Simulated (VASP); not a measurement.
# InSb3 (Fm-3m) in VASP: further runs

InSb3 is run at these levels: r2SCAN, HSE06, PBE0; tasks: single point, relaxation of cell and atoms.

Program: VASP 6.6.1. These are calculated values, not measurements. Logs are shortened: lines on timing, memory, paths and dates and some standing lists are left out, and cuts for length are marked.

## Step 1: The cell of the first run

Symmetry: Fm-3m, No. 225, cubic system. The conventional cell has a = 7.589 Å, b = 7.589 Å, c = 7.589 Å, α = 90.00°, β = 90.00°, γ = 90.00°. Within 4.3 Å of Sb (site symmetry m-3m) lie 8 Sb at 3.29 Å and 6 In at 3.79 Å. Sb (site symmetry -43m) has 4 In at 3.29 Å and 10 Sb at 3.29 to 3.79 Å within 4.3 Å. Within 4.3 Å of In (site symmetry m-3m) lie 14 Sb at 3.29 to 3.79 Å.

## Step 2: Single point, r2SCAN

File POSCAR:

```
InSb3
1.0
    0.0000000000      3.7945550000      3.7945550000
    3.7945550000      0.0000000000      3.7945550000
    3.7945550000      3.7945550000      0.0000000000
Sb In
3 1
Direct
    0.5000000000      0.5000000000      0.5000000000
    0.7500000000      0.7500000000      0.7500000000
    0.2500000000      0.2500000000      0.2500000000
    0.0000000000      0.0000000000      0.0000000000
```

File INCAR.step1:

```
PREC = Accurate
ENCUT = 550
ISMEAR = -1
SIGMA = 0.05
LREAL = False
LASPH = True
NELM = 120
NBANDS = 22
GGA = PE
ALGO = Normal
EDIFF = 1E-5
LWAVE = True
LCHARG = False
GGA_COMPAT = False
```

File INCAR.step2:

```
PREC = Accurate
ENCUT = 550
EDIFF = 1E-6
ISMEAR = -1
SIGMA = 0.05
LREAL = False
LASPH = True
NELM = 120
ALGO = Normal
ISIF = 2
LWAVE = False
LCHARG = True
METAGGA = R2SCAN
LMIXTAU = True
LELF = True
LVHAR = True
NBANDS = 22
ISTART = 1
GGA_COMPAT = False
```

File KPOINTS:

```
regular mesh
0
Gamma
  6 6 6
```

Potentials or basis: VASP PAW PBE potentials, release 64 (Sb, In_d).

Started as:

```
> cat potpaw_PBE.64/Sb/POTCAR potpaw_PBE.64/In_d/POTCAR > POTCAR
> cp INCAR.step1 INCAR
> mpirun -np 1 vasp_std > vasp.out
> cp INCAR.step2 INCAR
> mpirun -np 1 vasp_std > vasp.out
```

OUTCAR:

```text
PREC = Accurate
   ENCUT = 550
   EDIFF = 1E-6
   ISMEAR = -1
   LREAL = False
   LASPH = True
   NELM = 120
   ISIF = 2
   METAGGA = R2SCAN
   ISTART = 1

 ion  position               nearest neighbor table
   1  0.500  0.500  0.500-   2 3.29   3 3.29   3 3.29   3 3.29   3 3.29   2 3.29   2 3.29   2 3.29
                             4 3.79   4 3.79   4 3.79   4 3.79   4 3.79   4 3.79
   2  0.750  0.750  0.750-   1 3.29   4 3.29   1 3.29   1 3.29   1 3.29   4 3.29   4 3.29   4 3.29

   3  0.250  0.250  0.250-   1 3.29   4 3.29   4 3.29   4 3.29   4 3.29   1 3.29   1 3.29   1 3.29

   4  0.000  0.000  0.000-   2 3.29   3 3.29   2 3.29   2 3.29   2 3.29   3 3.29   3 3.29   3 3.29
                             1 3.79   1 3.79   1 3.79   1 3.79   1 3.79   1 3.79

  LATTYP: Found a face centered cubic cell.
 ALAT       =     7.5891100000

  Lattice vectors:

 A1 = (   0.0000000000,   3.7945550000,   3.7945550000)
 A2 = (   3.7945550000,   0.0000000000,   3.7945550000)
 A3 = (   3.7945550000,   3.7945550000,   0.0000000000)

Analysis of symmetry for initial positions (statically):
=====================================================================
 Subroutine PRICEL returns:
 Original cell was already a primitive cell.

 Routine SETGRP: Setting up the symmetry group for a
 face centered cubic supercell.

 Subroutine GETGRP returns: Found 48 space group operations
 (whereof 48 operations were pure point group operations)
 out of a pool of 48 trial point group operations.

The static configuration has the point symmetry O_h .

Analysis of symmetry for dynamics (positions and initial velocities):
=====================================================================
 Subroutine PRICEL returns:
 Original cell was already a primitive cell.

 Routine SETGRP: Setting up the symmetry group for a
 face centered cubic supercell.

 Subroutine GETGRP returns: Found 48 space group operations
 (whereof 48 operations were pure point group operations)
 out of a pool of 48 trial point group operations.

The dynamic configuration has the point symmetry O_h .

 Subroutine INISYM returns: Found 48 space group operations
 (whereof 48 operations are pure point group operations),
 and found     1 'primitive' translations

----------------------------------------------------------------------------------------

                                     Primitive cell

  volume of cell :     109.2729

  direct lattice vectors                    reciprocal lattice vectors
     0.000000000  3.794555000  3.794555000    -0.131767757  0.131767757  0.131767757
     3.794555000  0.000000000  3.794555000     0.131767757 -0.131767757  0.131767757
     3.794555000  3.794555000  0.000000000     0.131767757  0.131767757 -0.131767757

  length of vectors
     5.366311144  5.366311144  5.366311144     0.228228449  0.228228449  0.228228449

  position of ions in fractional coordinates (direct lattice)
     0.500000000  0.500000000  0.500000000
     0.750000000  0.750000000  0.750000000
     0.250000000  0.250000000  0.250000000
     0.000000000  0.000000000  0.000000000

  ion indices of the primitive-cell ions
   primitive index   ion index
                 1           1
                 2           2
                 3           3
                 4           4

----------------------------------------------------------------------------------------

 KPOINTS: regular mesh

Automatic generation of k-mesh.
 Grid dimensions read from file:
 generate k-points for:    6    6    6

 Generating k-lattice:

  Cartesian coordinates                     Fractional coordinates (reciprocal lattice)
    -0.021961293  0.021961293  0.021961293     0.166666667  0.000000000  0.000000000
     0.021961293 -0.021961293  0.021961293     0.000000000  0.166666667  0.000000000
     0.021961293  0.021961293 -0.021961293     0.000000000  0.000000000  0.166666667

  Length of vectors
     0.038038075  0.038038075  0.038038075

  Shift w.r.t. Gamma in fractional coordinates (k-lattice)
     0.000000000  0.000000000  0.000000000

 Subroutine IBZKPT returns following result:
 ===========================================

 Found     16 irreducible k-points:

 Following reciprocal coordinates:
            Coordinates               Weight
  0.000000  0.000000  0.000000      1.000000
  0.166667  0.000000  0.000000      8.000000
  0.333333  0.000000  0.000000      8.000000
  0.500000  0.000000  0.000000      4.000000
  0.166667  0.166667  0.000000      6.000000
  0.333333  0.166667  0.000000     24.000000
[... 8 lines left out ...]
 -0.333333  0.333333  0.166667     24.000000
 -0.333333  0.500000  0.166667     12.000000
   k-points           NKPTS =     16   k-points in BZ     NKDIM =     16   number of bands    NBANDS=     22
   number of dos      NEDOS =    301   number of ions     NIONS =      4
   total plane-waves  NPLWV =  74088
   dimension x,y,z NGX =    42 NGY =   42 NGZ =   42
   dimension x,y,z NGXF=    84 NGYF=   84 NGZF=   84
   ions per type =               3   1
   NGX,Y,Z   is equivalent  to a cutoff of  13.01, 13.01, 13.01 a.u.
   NGXF,Y,Z  is equivalent  to a cutoff of  26.02, 26.02, 26.02 a.u.
 SYSTEM =  unknown system
   PREC   = accura    normal or accurate (medium, high low for compatibility)
   ISTART =      1    job   : 0-new  1-cont  2-samecut
   ICHARG =      0    charge: 1-file 2-atom 10-const
   ISPIN  =      1    spin polarized calculation?
   LNONCOLLINEAR =      F non collinear calculations
   LSORBIT =      F    spin-orbit coupling
   LASPH  =      T    aspherical Exc in radial PAW
   ENCUT  =  550.0 eV  40.42 Ry    6.36 a.u.  10.26 10.26 10.26*2*pi/ulx,y,z
   NELM   =    120;   NELMIN=  2; NELMDL=  0     # of ELM steps
   EDIFF  = 0.1E-05   stopping-criterion for ELM
   LREAL  =      F    real-space projection
   EDIFFG = 0.1E-04   stopping-criterion for IOM
   NSW    =      0    number of steps for IOM
   IBRION =     -1    ionic relax: 0-MD 1-quasi-New 2-CG
   NFREE  =      0    steps in history (QN), initial steepest desc. (CG)
   ISIF   =      2    stress and relaxation
   ISYM   =      2    0-nonsym 1-usesym 2-fastsym
   POTIM  = 0.5000    time-step for ionic-motion
   TEBEG  =    0.0;   TEEND  =   0.0 temperature during run
   PSTRESS=    0.0 pullay stress
   NELECT =      28.0000    total number of electrons
   NUPDOWN=      -1.0000    fix difference up-down
   EMIN   =  10.00;   EMAX   =-10.00  energy-range for DOS
   EFERMI =   0.00;   METHOD = LEGACY
   ISMEAR =    -1;   SIGMA  =   0.05  broadening in eV -4-tet -1-fermi 0-gaus
   EFERMI_NEDOS =   21; number of points for ismear=-14 and -15
   IALGO  =     38    algorithm
   IMIX   =      4    mixing-type and parameters
     AMIX     =   0.40;   BMIX     =  1.00
     AMIX_MAG =   1.60;   BMIX_MAG =  1.00
  volume/ion in A,a.u.               =      27.32       184.35
  Fermi-wavevector in a.u.,A,eV,Ry     =   1.039816  1.964968 14.710866  1.081218
  Thomas-Fermi vector in A             =   2.174364
   LORBIT       =      0    0 simple, 1 ext, 2 COOP (PROOUT), +10 PAW based schemes
   METAGGA = R2SCAN    functional components
   LHFCALC =     F    Hartree Fock is set to
   AEXX    =    0.0000 exact exchange contribution
   IVDW    =     0    specifies the selected vdW correction
   LEPSILON=     F    determine dielectric tensor
   LRPA    =     F    only Hartree local field effects (RPA)
 non-spin polarized calculation
  energy-cutoff  :      550.00
  volume of cell :      109.27
 maximum number of plane-waves:      3250
 NGX is ok and might be reduce to    42

 number of electron      27.9999993 magnetization

 Free energy of the ion-electron system (eV)
  ---------------------------------------------------
  ext. energy  EPLUGINS =         0.00000000
  ---------------------------------------------------
  free energy    TOTEN  =       -98.62078314 eV

  energy without entropy =      -98.59539261  energy(sigma->0) =      -98.60808788

 E-fermi :   8.0459     XC(G=0): -10.7189

 val. band max:        7.8646377273   @ k =   0.5000   0.3333   0.0000
 cond. band min:       8.0893387400   @ k =   0.3333   0.1667   0.0000
 fundamental gap:      0.2247010127
 Fermi energy:         8.0459124899

 k-point     1 :       0.0000    0.0000    0.0000
  band No.  band energies     occupation
      1      -7.3097      2.00000
      2      -7.3097      2.00000
      3      -7.3097      2.00000
      4      -7.2741      2.00000
      5      -7.2741      2.00000
      6      -4.8871      2.00000
[... 14 lines left out ...]
     21      15.0154      0.00000
     22      15.0154      0.00000

 k-point     2 :       0.1667    0.0000    0.0000
  band No.  band energies     occupation
      1      -7.3134      2.00000
      2      -7.3082      2.00000
      3      -7.3081      2.00000
      4      -7.2745      2.00000
      5      -7.2745      2.00000
      6      -4.6706      2.00000
[... 14 lines left out ...]
     21      13.3434      0.00000
     22      14.4846      0.00000

 k-point     3 :       0.3333    0.0000    0.0000
  band No.  band energies     occupation
      1      -7.3216      2.00000
      2      -7.3053      2.00000
      3      -7.3053      2.00000
      4      -7.2751      2.00000
      5      -7.2751      2.00000
      6      -4.0405      2.00000
[... 14 lines left out ...]
     21      12.7352      0.00000
     22      14.5728      0.00000

 k-point     4 :       0.5000    0.0000    0.0000
  band No.  band energies     occupation
      1      -7.3260      2.00000
      2      -7.3041      2.00000
      3      -7.3041      2.00000
      4      -7.2751      2.00000
      5      -7.2751      2.00000
      6      -3.3442      2.00000
[... 14 lines left out ...]
     21      13.9958      0.00000
     22      16.7156      0.00000

 k-point     5 :       0.1667    0.1667    0.0000
  band No.  band energies     occupation
      1      -7.3160      2.00000
      2      -7.3068      2.00000
      3      -7.3068      2.00000
      4      -7.2764      2.00000
      5      -7.2734      2.00000
      6      -4.5983      2.00000
[... 14 lines left out ...]
     21      13.9022      0.00000
     22      13.9456      0.00000

 k-point     6 :       0.3333    0.1667    0.0000
  band No.  band energies     occupation
      1      -7.3213      2.00000
      2      -7.3056      2.00000
      3      -7.3037      2.00000
      4      -7.2784      2.00000
      5      -7.2734      2.00000
      6      -4.1018      2.00000
[... 14 lines left out ...]
     21      13.1556      0.00000
     22      13.7963      0.00000

 k-point     7 :       0.5000    0.1667    0.0000
  band No.  band energies     occupation
      1      -7.3233      2.00000
      2      -7.3073      2.00000
      3      -7.3022      2.00000
      4      -7.2783      2.00000
      5      -7.2744      2.00000
      6      -3.2945      2.00000
[... 124 lines left out ...]
      6      -2.7840      2.00000
[... 14 lines left out ...]
     21      13.4403      0.00000
     22      15.9844      0.00000

 k-point    13 :       0.5000    0.5000    0.0000
  band No.  band energies     occupation
      1      -7.3352      2.00000
      2      -7.2972      2.00000
      3      -7.2972      2.00000
      4      -7.2868      2.00000
      5      -7.2715      2.00000
      6      -2.5592      2.00000
[... 14 lines left out ...]
     21      13.3555      0.00000
     22      13.7737      0.00000

 k-point    14 :       0.5000    0.3333    0.1667
  band No.  band energies     occupation
      1      -7.3228      2.00000
      2      -7.3078      2.00000
      3      -7.3007      2.00000
      4      -7.2806      2.00000
      5      -7.2738      2.00000
      6      -3.4853      2.00000
[... 14 lines left out ...]
     21      13.1063      0.00000
     22      14.4209      0.00000

 k-point    15 :      -0.3333    0.3333    0.1667
  band No.  band energies     occupation
      1      -7.3190      2.00000
      2      -7.3138      2.00000
      3      -7.2991      2.00000
      4      -7.2811      2.00000
      5      -7.2745      2.00000
      6      -2.7688      2.00000
[... 14 lines left out ...]
     21      13.2561      0.00000
     22      16.0231      0.00000

 k-point    16 :      -0.3333    0.5000    0.1667
  band No.  band energies     occupation
      1      -7.3263      2.00000
      2      -7.3074      2.00000
      3      -7.2972      2.00000
      4      -7.2841      2.00000
      5      -7.2733      2.00000
      6      -2.2839      2.00000
[... 14 lines left out ...]
     21      12.6835      0.00000
     22      15.2052      0.00000

------------------------ aborting loop because EDIFF is reached ----------------------------------------

  FORCE on cell =-STRESS in cart. coord.  units (eV):
  Direction    XX          YY          ZZ          XY          YZ          ZX
  --------------------------------------------------------------------------------------
  -------------------------------------------------------------------------------------
  Total       -0.7535017     -0.7535017     -0.7535017      0.0000000      0.0000000      0.0000000
  in kB      -11.0479647    -11.0479647    -11.0479647      0.0000000      0.0000000      0.0000000
  external PRESSURE =     -11.0479647 kB  Pullay stress =       0.0000000 kB

 VOLUME and BASIS-vectors are now :
 -----------------------------------------------------------------------------
  energy-cutoff  :      550.00
  volume of cell :      109.27
      direct lattice vectors                 reciprocal lattice vectors
     0.000000000  3.794555000  3.794555000    -0.131767757  0.131767757  0.131767757
     3.794555000  0.000000000  3.794555000     0.131767757 -0.131767757  0.131767757
     3.794555000  3.794555000  0.000000000     0.131767757  0.131767757 -0.131767757

 POSITION                                       TOTAL-FORCE (eV/Angst)
 -----------------------------------------------------------------------------------
      3.79455      3.79455      3.79455         0.000000      0.000000     -0.000000
      5.69183      5.69183      5.69183        -0.000000     -0.000000     -0.000000
      1.89728      1.89728      1.89728         0.000000      0.000000      0.000000
      0.00000      0.00000      0.00000         0.000000      0.000000     -0.000000
 -----------------------------------------------------------------------------------
    total drift:                               -0.000000      0.000000      0.000000

  FREE ENERGIE OF THE ION-ELECTRON SYSTEM (eV)
  ---------------------------------------------------
  free  energy   TOTEN  =       -98.6207831420 eV

  energy  without entropy=      -98.5953926135  energy(sigma->0) =      -98.60808788
```

Wall time 2.4 min (1 thread of Intel Xeon Platinum 8259CL at 2.50GHz (Skylake/Cascade Lake), shared host); peak memory 0.3 GiB.

Results:

```
Free energy            : -98.6208 eV
Pressure               : -1.1 GPa
Band gap on the k mesh : zero (bands 14 and 15 overlap by 3.29 eV)
```

Caveat: the PAW data sets were made with another functional, which shifts forces and pressure a little; spin-orbit coupling is left out, which moves the levels of the heavy elements.

(Continued in part 2 of 2.)

The gap in the log of VASP goes by the Fermi energy; the results here count the filled bands.